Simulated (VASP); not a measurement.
# SiC3 (I4/mmm) in VASP: notebook, part 2 of 2

VASP 6.6.1. The steps go on from the part before.

### Step 4. Single point, PBE

This run uses another cell than the first one, of 11.59 Å³/atom.

Input file INCAR:

```
SYSTEM = SiC3
ALGO     = Normal         ! electronic algorithm
EDIFF    = 1E-7           ! SCF threshold, eV
ENCUT    = 520            ! plane-wave cutoff, eV
GGA      = PE             ! functional
ISIF     = 2              ! what is computed and relaxed
ISMEAR   = 0              ! smearing method
LASPH    = .TRUE.         ! aspherical terms in the spheres
LCHARG   = .FALSE.        ! write CHGCAR
LREAL    = .FALSE.        ! projectors in reciprocal space
LWAVE    = .FALSE.        ! write WAVECAR
NBANDS   = 16             ! bands
NELM     = 60             ! most SCF steps
PREC     = Accurate       ! precision mode
SIGMA    = 0.1            ! smearing width, eV
```

Input file KPOINTS:

```
k-points
0
G
  26 26 26
  0 0 0
```

Input file POSCAR:

```
SiC3
1.0
   -1.2730469247      1.2730469247      7.1537858282
    1.2730469247     -1.2730469247      7.1537858282
    1.2730469247      1.2730469247     -7.1537858282
Si C
1 3
Direct
    0.0000000000      0.0000000000      0.0000000000
    0.5000000000      0.5000000000      0.0000000000
    0.2500000000      0.7500000000      0.5000000000
    0.7500000000      0.2500000000      0.5000000000
```

Potentials or basis: VASP PAW PBE potentials, release 64 (Si, C).

Started as:

```bash
cat potpaw_PBE.64/Si/POTCAR potpaw_PBE.64/C/POTCAR > POTCAR
mpirun -np 1 vasp_std > vasp.out
```

OUTCAR:

```text
SYSTEM = SiC3
   EDIFF = 1E-7
   ENCUT = 520
   GGA = PE
   ISIF = 2
   ISMEAR = 0
   LASPH = .TRUE.
   LREAL = .FALSE.
   NELM = 60
   PREC = Accurate

 ion  position               nearest neighbor table
   1  0.000  0.000  0.000-   2 1.80   2 1.80   2 1.80   2 1.80
   2  0.500  0.500  0.000-   1 1.80   1 1.80   1 1.80   1 1.80
   3  0.250  0.750  0.500-   4 1.80   4 1.80   4 1.80   4 1.80
   4  0.750  0.250  0.500-   3 1.80   3 1.80   3 1.80   3 1.80

  LATTYP: Found a body centered tetragonal cell.
 ALAT       =     2.5460938494
 C/A-ratio  =     5.6194203760

  Lattice vectors:

 A1 = (  -1.2730469247,   1.2730469247,   7.1537858282)
 A2 = (   1.2730469247,  -1.2730469247,   7.1537858282)
 A3 = (   1.2730469247,   1.2730469247,  -7.1537858282)

Analysis of symmetry for initial positions (statically):
=====================================================================
 Subroutine PRICEL returns:
 Original cell was already a primitive cell.

 Routine SETGRP: Setting up the symmetry group for a
 body centered tetragonal supercell.

 Subroutine GETGRP returns: Found 16 space group operations
 (whereof 16 operations were pure point group operations)
 out of a pool of 16 trial point group operations.

The static configuration has the point symmetry D_4h.

Analysis of symmetry for dynamics (positions and initial velocities):
=====================================================================
 Subroutine PRICEL returns:
 Original cell was already a primitive cell.

 Routine SETGRP: Setting up the symmetry group for a
 body centered tetragonal supercell.

 Subroutine GETGRP returns: Found 16 space group operations
 (whereof 16 operations were pure point group operations)
 out of a pool of 16 trial point group operations.

The dynamic configuration has the point symmetry D_4h.

 Subroutine INISYM returns: Found 16 space group operations
 (whereof 16 operations are pure point group operations),
 and found     1 'primitive' translations

----------------------------------------------------------------------------------------

                                     Primitive cell

  volume of cell :      46.3751

  direct lattice vectors                    reciprocal lattice vectors
    -1.273046925  1.273046925  7.153785828     0.000000000  0.392758500  0.069893062
     1.273046925 -1.273046925  7.153785828     0.392758500  0.000000000  0.069893062
     1.273046925  1.273046925 -7.153785828     0.392758500  0.392758500  0.000000000

  length of vectors
     7.376852216  7.376852216  7.376852216     0.398928915  0.398928915  0.555444397

  position of ions in fractional coordinates (direct lattice)
     0.000000000  0.000000000  0.000000000
     0.500000000  0.500000000  0.000000000
     0.250000000  0.750000000  0.500000000
     0.750000000  0.250000000  0.500000000

  ion indices of the primitive-cell ions
   primitive index   ion index
                 1           1
                 2           2
                 3           3
                 4           4

[... 23 lines left out ...]

 Found   1330 irreducible k-points:

 Following reciprocal coordinates:
            Coordinates               Weight
  0.000000  0.000000  0.000000      1.000000
  0.038462 -0.000000  0.000000      8.000000
  0.076923 -0.000000  0.000000      8.000000
  0.115385  0.000000 -0.000000      8.000000
  0.153846 -0.000000  0.000000      8.000000
  0.192308 -0.000000  0.000000      8.000000
[... 16 lines left out ...]
  0.346154  0.038462  0.000000     16.000000
  0.384615  0.038462  0.000000     16.000000
 [... further k-points ...]
   k-points           NKPTS =   1330   k-points in BZ     NKDIM =   1330   number of bands    NBANDS=     16
   number of dos      NEDOS =    301   number of ions     NIONS =      4
   total plane-waves  NPLWV = 175616
   dimension x,y,z NGX =    56 NGY =   56 NGZ =   56
   dimension x,y,z NGXF=   112 NGYF=  112 NGZF=  112
   ions per type =               1   3
   NGX,Y,Z   is equivalent  to a cutoff of  12.62, 12.62, 12.62 a.u.
   NGXF,Y,Z  is equivalent  to a cutoff of  25.24, 25.24, 25.24 a.u.
 SYSTEM =  SiC3
   PREC   = accura    normal or accurate (medium, high low for compatibility)
   ISTART =      0    job   : 0-new  1-cont  2-samecut
   ICHARG =      2    charge: 1-file 2-atom 10-const
   ISPIN  =      1    spin polarized calculation?
   LNONCOLLINEAR =      F non collinear calculations
   LSORBIT =      F    spin-orbit coupling
   LASPH  =      T    aspherical Exc in radial PAW
   ENCUT  =  520.0 eV  38.22 Ry    6.18 a.u.  13.72 13.72 13.72*2*pi/ulx,y,z
   NELM   =     60;   NELMIN=  2; NELMDL= -5     # of ELM steps
   EDIFF  = 0.1E-06   stopping-criterion for ELM
   LREAL  =      F    real-space projection
   EDIFFG = 0.1E-05   stopping-criterion for IOM
   NSW    =      0    number of steps for IOM
   IBRION =     -1    ionic relax: 0-MD 1-quasi-New 2-CG
   NFREE  =      0    steps in history (QN), initial steepest desc. (CG)
   ISIF   =      2    stress and relaxation
   ISYM   =      2    0-nonsym 1-usesym 2-fastsym
   POTIM  = 0.5000    time-step for ionic-motion
   TEBEG  =    0.0;   TEEND  =   0.0 temperature during run
   PSTRESS=    0.0 pullay stress
   NELECT =      16.0000    total number of electrons
   NUPDOWN=      -1.0000    fix difference up-down
   EMIN   =  10.00;   EMAX   =-10.00  energy-range for DOS
   EFERMI =   0.00;   METHOD = LEGACY
   ISMEAR =     0;   SIGMA  =   0.10  broadening in eV -4-tet -1-fermi 0-gaus
   EFERMI_NEDOS =   21; number of points for ismear=-14 and -15
   IALGO  =     38    algorithm
   IMIX   =      4    mixing-type and parameters
     AMIX     =   0.40;   BMIX     =  1.00
     AMIX_MAG =   1.60;   BMIX_MAG =  1.00
  volume/ion in A,a.u.               =      11.59        78.24
  Fermi-wavevector in a.u.,A,eV,Ry     =   1.148206  2.169795 17.937616  1.318378
  Thomas-Fermi vector in A             =   2.284882
   LORBIT       =      0    0 simple, 1 ext, 2 COOP (PROOUT), +10 PAW based schemes
   GGA     = PE    functional components
   LHFCALC =     F    Hartree Fock is set to
   AEXX    =    0.0000 exact exchange contribution
   IVDW    =     0    specifies the selected vdW correction
   LEPSILON=     F    determine dielectric tensor
   LRPA    =     F    only Hartree local field effects (RPA)
 non-spin polarized calculation
 Gauss-broadening in eV      SIGMA  =   0.10
  energy-cutoff  :      520.00
  volume of cell :       46.38
 maximum number of plane-waves:      1271
   NGX = 27   NGY = 27   NGZ = 27

 number of electron      16.0000000 magnetization

 Free energy of the ion-electron system (eV)
  ---------------------------------------------------
  ext. energy  EPLUGINS =         0.00000000
  ---------------------------------------------------
  free energy    TOTEN  =       -24.35986359 eV

  energy without entropy =      -24.35379669  energy(sigma->0) =      -24.35683014

 E-fermi :   4.7228     XC(G=0): -10.0247

 val. band max:        4.7094462307   @ k =   0.4231   0.0769   0.0769
 cond. band min:       4.7261756864   @ k =   0.5000   0.2308   0.0000
 fundamental gap:      0.0167294557
 Fermi energy:         4.7228161227

 k-point     1 :       0.0000    0.0000    0.0000
  band No.  band energies     occupation
      1     -11.9754      2.00000
      2     -11.5724      2.00000
      3      -1.8559      2.00000
      4       0.4321      2.00000
      5       2.3847      2.00000
      6       2.3847      2.00000
[... 433 lines left out ...]
      3      -4.9348      2.00000
      4      -4.4009      2.00000
      5       1.2982      2.00000
      6       2.8777      2.00000
[... 8 lines left out ...]
     15      14.8257      0.00000
     16      15.8141      0.00000

 [... further k-points ...]

------------------------ aborting loop because EDIFF is reached ----------------------------------------

  FORCE on cell =-STRESS in cart. coord.  units (eV):
  Direction    XX          YY          ZZ          XY          YZ          ZX
  --------------------------------------------------------------------------------------
  -------------------------------------------------------------------------------------
  Total        0.0110448      0.0110448     -0.0043045      0.0000000     -0.0000000     -0.0000000
  in kB        0.3815781      0.3815781     -0.1487125      0.0000000     -0.0000000     -0.0000000
  external PRESSURE =       0.2048146 kB  Pullay stress =       0.0000000 kB

 VOLUME and BASIS-vectors are now :
 -----------------------------------------------------------------------------
  energy-cutoff  :      520.00
  volume of cell :       46.38
      direct lattice vectors                 reciprocal lattice vectors
    -1.273046925  1.273046925  7.153785828     0.000000000  0.392758500  0.069893062
     1.273046925 -1.273046925  7.153785828     0.392758500  0.000000000  0.069893062
     1.273046925  1.273046925 -7.153785828     0.392758500  0.392758500  0.000000000

 POSITION                                       TOTAL-FORCE (eV/Angst)
 -----------------------------------------------------------------------------------
      0.00000      0.00000      0.00000        -0.000000     -0.000000     -0.000000
      0.00000      0.00000      7.15379        -0.000000     -0.000000     -0.000000
      1.27305      0.00000      3.57689        -0.000000      0.000000     -0.000000
      0.00000      1.27305      3.57689         0.000000     -0.000000      0.000000
 -----------------------------------------------------------------------------------
    total drift:                                0.000000     -0.000000      0.000000

  FREE ENERGIE OF THE ION-ELECTRON SYSTEM (eV)
  ---------------------------------------------------
  free  energy   TOTEN  =       -24.3598635902 eV

  energy  without entropy=      -24.3537966927  energy(sigma->0) =      -24.35683014
```

It took 1.7 h on 1 thread of Intel Xeon Platinum 8488C (Sapphire Rapids), shared host; peak memory 1.1 GiB.

Results:

```
Free energy            : -24.3599 eV
Pressure               : 0.0 GPa
Band gap on the k mesh : zero (bands 8 and 9 overlap by 1.79 eV)
```

Levels at points of the mesh, in eV from the Fermi level:
```csv
k point,band 4,band 5,band 6,band 7,band 8,band 9,band 10,band 11,band 12,band 13
"(0.00, 0.00, 0.00)",-4.29,-2.34,-2.34,-1.09,-1.09,2.72,2.80,6.06,6.39,8.51
"(0.50, 0.00, 0.00)",-10.81,-2.06,-0.84,-0.33,0.31,1.08,2.55,2.55,6.58,7.41
"(0.50, 0.50, 0.00)",-7.76,-7.76,-7.12,-7.11,-1.36,1.07,1.27,1.33,4.75,7.11
"(0.50, 0.50, 0.50)",-5.26,-2.34,-2.34,-1.09,-1.09,2.79,4.16,6.21,6.24,6.62
```

### Step 5. Summary

```tsv
task	cell	k mesh	cutoff (eV)	gap on the mesh (eV)	pressure (GPa)
single point	a = 7.137 Å, angles 159.4, 159.4, 29.3°, 4 atoms	8 × 8 × 8	520	none	0.0
relaxation of cell and atoms	relaxed from a = 4.274 Å, angles 135.6, 135.6, 64.7°, 4 atoms	8 × 8 × 8	600	none	0.0
single point	a = 7.377 Å, angles 160.1, 160.1, 28.3°, 4 atoms	26 × 26 × 26	520	none	0.0
```

Alike in all rows: level PBE; potentials or basis VASP PAW PBE potentials, release 64 (Si, C); no spin polarisation; smearing gaussian 0.1 eV.

Caveats: semilocal functionals underestimate gaps, and a narrow one can read as zero (at least some runs); a cell axis changed by over 15 % at a fixed basis, so the end point is rough (at least some runs).

Total energies depend on the potentials used, so only differences within one code and one set of settings carry meaning.

The gap in the log of VASP goes by the Fermi energy; the results here count the filled bands.